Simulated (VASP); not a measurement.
# LaYF6 (R-3) in VASP: relaxation of cell and atoms with PBEsol

Aim: the relaxation of cell and atoms of LaYF6 with PBEsol.

All numbers are computed with VASP 6.6.1; they aren't measurements. Logs are shortened: lines on timing, memory, paths and dates and some standing lists are left out, and cuts for length are marked.

## 1. The cell of the first run

Symmetry: R-3, No. 148, trigonal system. The conventional cell has a = 5.343 Å, b = 5.343 Å, c = 13.655 Å, α = 90.00°, β = 90.00°, γ = 120.00°. La (site symmetry -3) has 6 F at 2.02 Å within 2.7 Å. Within 2.5 Å of Y (site symmetry -3) lie 6 F at 1.92 Å. F (site symmetry 1) has 1 Y at 1.92 Å and 1 La at 2.02 Å within 2.5 Å.

## 2. Relaxation of cell and atoms, PBEsol

File INCAR:

```
SYSTEM = LaYF6
ALGO = Normal
EDIFF = 1E-7
EDIFFG = -0.01
ENCUT = 600
GGA = PS
IBRION = 2
ISIF = 3
ISMEAR = -1
LASPH = .TRUE.
LCHARG = .FALSE.
LREAL = .FALSE.
LWAVE = .FALSE.
NELM = 80
NSW = 100
PREC = Accurate
SIGMA = 0.03
```

File KPOINTS:

```
k-points
0
G
  6 6 6
  0 0 0
```

File POSCAR:

```
LaYF6
1.0
    2.6712611300      1.5422533300      4.5518272000
   -2.6712611300      1.5422533300      4.5518272000
    0.0000000000     -3.0845066600      4.5518272000
La Y F
1 1 6
Direct
    0.5000000000      0.5000000000      0.5000000000
    0.0000000000      0.0000000000      0.0000000000
    0.6716176500      0.8424555800      0.2422443300
    0.8424555800      0.2422443300      0.6716176500
    0.7577556700      0.3283823500      0.1575444200
    0.1575444200      0.7577556700      0.3283823500
    0.3283823500      0.1575444200      0.7577556700
    0.2422443300      0.6716176500      0.8424555800
```

Potentials or basis: VASP PAW PBE potentials, release 64 (La, Y_sv, F).

On the command line:

```
> cat potpaw_PBE.64/La/POTCAR potpaw_PBE.64/Y_sv/POTCAR potpaw_PBE.64/F/POTCAR > POTCAR
> mpirun -np 1 vasp_std > vasp.out
```

OUTCAR:

```text
SYSTEM = LaYF6
   EDIFF = 1E-7
   EDIFFG = -0.01
   ENCUT = 600
   GGA = PS
   IBRION = 2
   ISIF = 3
   ISMEAR = -1
   LASPH = .TRUE.
   LREAL = .FALSE.
   NELM = 80
   NSW = 100
   PREC = Accurate

 ion  position               nearest neighbor table
   1  0.500  0.500  0.500-   3 2.02   7 2.02   5 2.02   8 2.02   4 2.02   6 2.02   2 3.83   2 3.83
                             2 3.83   2 3.83   2 3.83   2 3.83
   2  0.000  0.000  0.000-   3 1.92   7 1.92   6 1.92   4 1.92   5 1.92   8 1.92   1 3.83   1 3.83
                             1 3.83   1 3.83   1 3.83   1 3.83
   3  0.672  0.842  0.242-   2 1.92   1 2.02
   4  0.842  0.242  0.672-   2 1.92   1 2.02
   5  0.758  0.328  0.158-   2 1.92   1 2.02
   6  0.158  0.758  0.328-   2 1.92   1 2.02
   7  0.328  0.158  0.758-   2 1.92   1 2.02
   8  0.242  0.672  0.842-   2 1.92   1 2.02

  LATTYP: Found a trigonal (rhomboedric) cell.
 ALAT       =     5.4984827196
 COS(alpha) =     0.5279620070

  Lattice vectors:

 A1 = (   2.6712611300,   1.5422533300,   4.5518272000)
 A2 = (  -2.6712611300,   1.5422533300,   4.5518272000)
 A3 = (   0.0000000000,  -3.0845066600,   4.5518272000)

Analysis of symmetry for initial positions (statically):
=====================================================================
 Subroutine PRICEL returns:
 Original cell was already a primitive cell.

 Routine SETGRP: Setting up the symmetry group for a
 trigonal (rhombohedral) supercell.

 Subroutine GETGRP returns: Found  6 space group operations
 (whereof  6 operations were pure point group operations)
 out of a pool of 12 trial point group operations.

The static configuration has the point symmetry S_6 .

Analysis of symmetry for dynamics (positions and initial velocities):
=====================================================================
 Subroutine PRICEL returns:
 Original cell was already a primitive cell.

 Routine SETGRP: Setting up the symmetry group for a
 trigonal (rhombohedral) supercell.

 Subroutine GETGRP returns: Found  6 space group operations
 (whereof  6 operations were pure point group operations)
 out of a pool of 12 trial point group operations.

The dynamic configuration has the point symmetry S_6 .

 Subroutine INISYM returns: Found  6 space group operations
 (whereof  6 operations are pure point group operations),
 and found     1 'primitive' translations

----------------------------------------------------------------------------------------

                                     Primitive cell

  volume of cell :     112.5147

  direct lattice vectors                    reciprocal lattice vectors
     2.671261130  1.542253330  4.551827200     0.187177507  0.108066984  0.073230665
    -2.671261130  1.542253330  4.551827200    -0.187177507  0.108066984  0.073230665
     0.000000000 -3.084506660  4.551827200     0.000000000 -0.216133969  0.073230665

  length of vectors
     5.498482720  5.498482720  5.498482717     0.228203030  0.228203030  0.228203030

  position of ions in fractional coordinates (direct lattice)
     0.500000000  0.500000000  0.500000000
     0.000000000  0.000000000  0.000000000
     0.671617650  0.842455580  0.242244330
     0.842455580  0.242244330  0.671617650
     0.757755670  0.328382350  0.157544420
     0.157544420  0.757755670  0.328382350
     0.328382350  0.157544420  0.757755670
     0.242244330  0.671617650  0.842455580

  ion indices of the primitive-cell ions
   primitive index   ion index
                 1           1
                 2           2
                 3           3
                 4           4
                 5           5
                 6           6
                 7           7
                 8           8

----------------------------------------------------------------------------------------

 KPOINTS: k-points

Automatic generation of k-mesh.
 Grid dimensions read from file:
 generate k-points for:    6    6    6

 Generating k-lattice:

  Cartesian coordinates                     Fractional coordinates (reciprocal lattice)
     0.031196251  0.018011164  0.012205111     0.166666667  0.000000000  0.000000000
    -0.031196251  0.018011164  0.012205111     0.000000000  0.166666667  0.000000000
     0.000000000 -0.036022328  0.012205111     0.000000000  0.000000000  0.166666667

  Length of vectors
     0.038033838  0.038033838  0.038033838

  Shift w.r.t. Gamma in fractional coordinates (k-lattice)
     0.000000000  0.000000000  0.000000000

 Subroutine IBZKPT returns following result:
 ===========================================

 Found     40 irreducible k-points:

 Following reciprocal coordinates:
            Coordinates               Weight
  0.000000  0.000000  0.000000      1.000000
  0.166667  0.000000  0.000000      6.000000
  0.333333  0.000000 -0.000000      6.000000
  0.500000  0.000000 -0.000000      3.000000
  0.166667  0.166667  0.000000      6.000000
  0.333333  0.166667 -0.000000      6.000000
[... 16 lines left out ...]
  0.333333  0.333333  0.166667      6.000000
  0.500000  0.333333  0.166667      6.000000
 [... further k-points ...]
   k-points           NKPTS =     40   k-points in BZ     NKDIM =     40   number of bands    NBANDS=     38
   number of dos      NEDOS =    301   number of ions     NIONS =      8
   total plane-waves  NPLWV = 110592
   dimension x,y,z NGX =    48 NGY =   48 NGZ =   48
   dimension x,y,z NGXF=    96 NGYF=   96 NGZF=   96
   ions per type =               1   1   6
   NGX,Y,Z   is equivalent  to a cutoff of  14.51, 14.51, 14.51 a.u.
   NGXF,Y,Z  is equivalent  to a cutoff of  29.03, 29.03, 29.03 a.u.
 SYSTEM =  LaYF6
   PREC   = accura    normal or accurate (medium, high low for compatibility)
   ISTART =      0    job   : 0-new  1-cont  2-samecut
   ICHARG =      2    charge: 1-file 2-atom 10-const
   ISPIN  =      1    spin polarized calculation?
   LNONCOLLINEAR =      F non collinear calculations
   LSORBIT =      F    spin-orbit coupling
   LASPH  =      T    aspherical Exc in radial PAW
   ENCUT  =  600.0 eV  44.10 Ry    6.64 a.u.  10.98 10.98 10.98*2*pi/ulx,y,z
   NELM   =     80;   NELMIN=  2; NELMDL= -5     # of ELM steps
   EDIFF  = 0.1E-06   stopping-criterion for ELM
   LREAL  =      F    real-space projection
   EDIFFG = -.1E-01   stopping-criterion for IOM
   NSW    =    100    number of steps for IOM
   IBRION =      2    ionic relax: 0-MD 1-quasi-New 2-CG
   NFREE  =      1    steps in history (QN), initial steepest desc. (CG)
   ISIF   =      3    stress and relaxation
   ISYM   =      2    0-nonsym 1-usesym 2-fastsym
   POTIM  = 0.5000    time-step for ionic-motion
   TEBEG  =    0.0;   TEEND  =   0.0 temperature during run
   PSTRESS=    0.0 pullay stress
   NELECT =      64.0000    total number of electrons
   NUPDOWN=      -1.0000    fix difference up-down
   EMIN   =  10.00;   EMAX   =-10.00  energy-range for DOS
   EFERMI =   0.00;   METHOD = LEGACY
   ISMEAR =    -1;   SIGMA  =   0.03  broadening in eV -4-tet -1-fermi 0-gaus
   EFERMI_NEDOS =   21; number of points for ismear=-14 and -15
   IALGO  =     38    algorithm
   IMIX   =      4    mixing-type and parameters
     AMIX     =   0.40;   BMIX     =  1.00
     AMIX_MAG =   1.60;   BMIX_MAG =  1.00
  volume/ion in A,a.u.               =      14.06        94.91
  Fermi-wavevector in a.u.,A,eV,Ry     =   1.356433  2.563287 25.033515  1.839911
  Thomas-Fermi vector in A             =   2.483437
   LORBIT       =      0    0 simple, 1 ext, 2 COOP (PROOUT), +10 PAW based schemes
   GGA     = PS    functional components
   LHFCALC =     F    Hartree Fock is set to
   AEXX    =    0.0000 exact exchange contribution
   IVDW    =     0    specifies the selected vdW correction
   LEPSILON=     F    determine dielectric tensor
   LRPA    =     F    only Hartree local field effects (RPA)
 conjugate gradient relaxation of ions
 non-spin polarized calculation
  energy-cutoff  :      600.00
  volume of cell :      112.51
 maximum number of plane-waves:      3804
 NGX is ok and might be reduce to    48

--------------------------------------- Ionic step        1  -------------------------------------------

 number of electron      63.9999999 magnetization

 Free energy of the ion-electron system (eV)
  ---------------------------------------------------
  ext. energy  EPLUGINS =         0.00000000
  ---------------------------------------------------
  free energy    TOTEN  =       -48.14196926 eV

  energy without entropy =      -48.14196926  energy(sigma->0) =      -48.14196926

 E-fermi :   1.4640     XC(G=0):  -9.5206

 val. band max:        0.7764705134   @ k =   0.0000   0.0000   0.0000
 cond. band min:       7.0310686562   @ k =   0.0000   0.0000   0.0000
 fundamental gap:      6.2545981428
 Fermi energy:         1.4639657059

 k-point     1 :       0.0000    0.0000    0.0000
  band No.  band energies     occupation
      1     -36.7470      2.00000
      2     -27.0847      2.00000
      3     -22.6038      2.00000
      4     -22.5786      2.00000
      5     -22.5786      2.00000
      6     -21.3093      2.00000
[... 1094 lines left out ...]
  FREE ENERGIE OF THE ION-ELECTRON SYSTEM (eV)
  ---------------------------------------------------
  free  energy   TOTEN  =       -56.1708286004 eV

  energy  without entropy=      -56.1708286004  energy(sigma->0) =      -56.17082860

[... ionic steps 4 to 29 ...]

--------------------------------------- Ionic step       30  -------------------------------------------

 number of electron      64.0000019 magnetization

------------------------ aborting loop because EDIFF is reached ----------------------------------------

  FORCE on cell =-STRESS in cart. coord.  units (eV):
  Direction    XX          YY          ZZ          XY          YZ          ZX
  --------------------------------------------------------------------------------------
  -------------------------------------------------------------------------------------
  Total       -0.0403720     -0.0403720     -0.0377998      0.0000002      0.0000000      0.0000000
  in kB       -0.3970035     -0.3970035     -0.3717094      0.0000018      0.0000000      0.0000000
  external PRESSURE =      -0.3885722 kB  Pullay stress =       0.0000000 kB
[... 69 lines left out ...]
  energy  without entropy=      -56.2231997425  energy(sigma->0) =      -56.22319974

--------------------------------------- Ionic step       32  -------------------------------------------

 number of electron      64.0000020 magnetization

 Free energy of the ion-electron system (eV)
  ---------------------------------------------------
  ext. energy  EPLUGINS =         0.00000000
  ---------------------------------------------------
  free energy    TOTEN  =       -56.22326388 eV

  energy without entropy =      -56.22326388  energy(sigma->0) =      -56.22326388

 E-fermi :  -2.2621     XC(G=0):  -7.8332

 val. band max:       -3.0960379826   @ k =   0.3333   0.1667   0.1667
 cond. band min:       4.2446979453   @ k =   0.0000   0.0000   0.0000
 fundamental gap:      7.3407359279
 Fermi energy:        -2.2621077191

 k-point     1 :       0.0000    0.0000    0.0000
  band No.  band energies     occupation
      1     -40.7697      2.00000
      2     -30.7764      2.00000
      3     -23.2169      2.00000
      4     -23.1973      2.00000
      5     -23.1973      2.00000
      6     -22.3406      2.00000
[... 1010 lines left out ...]
  FREE ENERGIE OF THE ION-ELECTRON SYSTEM (eV)
  ---------------------------------------------------
  free  energy   TOTEN  =       -56.2232638775 eV

  energy  without entropy=      -56.2232638775  energy(sigma->0) =      -56.22326388

 reached required accuracy - stopping structural energy minimisation
```

It took 55 min on 1 thread of Intel Xeon 6975P-C (Granite Rapids), shared host; peak memory 0.54 GiB.

Results:

* Free energy: -56.2233 eV
* Relaxed volume: 20.37 Å³/atom
* Relaxed cell: a = 6.248 Å, b = 6.248 Å, c = 6.248 Å, α = 57.59°, β = 57.59°, γ = 57.59°
* Space group after relaxing (to 0.1 Å): R-3 (No. 148)
* Energy gained by relaxing: 1010.2 meV/atom
* Ionic steps: 32
* Pressure after relaxing: 0.0 GPa
* Largest force after relaxing: 0.010 eV/Å
* Band gap on the k mesh: 7.34 eV (least direct gap 7.35 eV)

Forces in eV/Å, atoms in the order of the input:
```
La   0.000  0.000  0.000
Y    0.000  0.000  0.000
F    0.001  0.004 -0.009
F    0.003 -0.003 -0.009
F    0.004  0.002  0.009
F   -0.003  0.003  0.009
F   -0.001 -0.004  0.009
F   -0.004 -0.002 -0.009
```

The path:
| step | energy change (eV) | largest force (eV/Å) | pressure (GPa) | volume (Å³) |
| --- | --- | --- | --- | --- |
| 1 | 0.0000 | 2.7736 | 68.50 | 112.51 |
| 2 | -0.5594 | 1.1474 | -23.71 | 241.59 |
| 3 | -8.0289 | 0.1797 | -2.75 | 165.30 |
| 4 | -8.0697 | 0.0979 | -0.99 | 162.01 |
| 5 | -8.0755 | 0.0665 | 0.01 | 160.26 |
| 6 | -8.0769 | 0.0215 | 0.04 | 160.29 |
| 7 | -8.0773 | 0.0452 | 0.06 | 160.32 |
| 8 | -8.0783 | 0.0369 | -0.02 | 160.51 |
| 9 | -8.0794 | 0.0239 | -0.21 | 161.00 |
| 10 | -8.0795 | 0.0114 | 0.16 | 160.45 |
| 11 | -8.0797 | 0.0126 | 0.01 | 160.68 |
| 12 | -8.0798 | 0.0115 | 0.02 | 160.70 |
| 13 | -8.0799 | 0.0128 | 0.04 | 160.77 |
| 14 | -8.0801 | 0.0271 | 0.07 | 160.90 |
| 15 | -8.0801 | 0.0258 | 0.06 | 160.93 |
| 16 | -8.0802 | 0.0221 | 0.03 | 161.02 |
| 17 | -8.0803 | 0.0160 | -0.02 | 161.20 |
| 18 | -8.0803 | 0.0205 | -0.12 | 161.57 |
| 19 | -8.0803 | 0.0156 | -0.07 | 161.40 |
| 20 | -8.0804 | 0.0153 | -0.04 | 161.40 |
| 21 | -8.0804 | 0.0174 | -0.01 | 161.41 |
| 22 | -8.0804 | 0.0262 | 0.07 | 161.43 |
| 23 | -8.0805 | 0.0214 | 0.03 | 161.42 |
| 24 | -8.0806 | 0.0179 | 0.04 | 161.49 |
| 25 | -8.0808 | 0.0122 | 0.07 | 161.71 |
| 26 | -8.0809 | 0.0317 | 0.13 | 162.13 |
| 27 | -8.0810 | 0.0312 | 0.11 | 162.22 |
| 28 | -8.0811 | 0.0293 | 0.05 | 162.51 |
| 29 | -8.0812 | 0.0257 | -0.07 | 163.09 |
| 30 | -8.0812 | 0.0266 | -0.04 | 162.93 |
| 31 | -8.0812 | 0.0196 | -0.03 | 162.93 |
| 32 | -8.0813 | 0.0096 | -0.01 | 162.93 |

Final structure:
```
La Y F
1.0
     3.00963    1.73761    5.19248
    -3.00963    1.73761    5.19248
     0.00000   -3.47522    5.19248
La Y F
1 1 6
Direct
  0.50000 0.50000 0.50000
  0.00000 0.00000 0.00000
  0.66898 0.84879 0.24120
  0.84879 0.24120 0.66898
  0.75880 0.33102 0.15121
  0.15121 0.75880 0.33102
  0.33102 0.15121 0.75880
  0.24120 0.66898 0.84879
```

Caveat: the volume moved by over 15 % at a fixed basis, so the end points are rough; the PAW data sets were made with another functional, which shifts forces and pressure a little; spin-orbit coupling is left out, which moves the levels of the heavy elements.
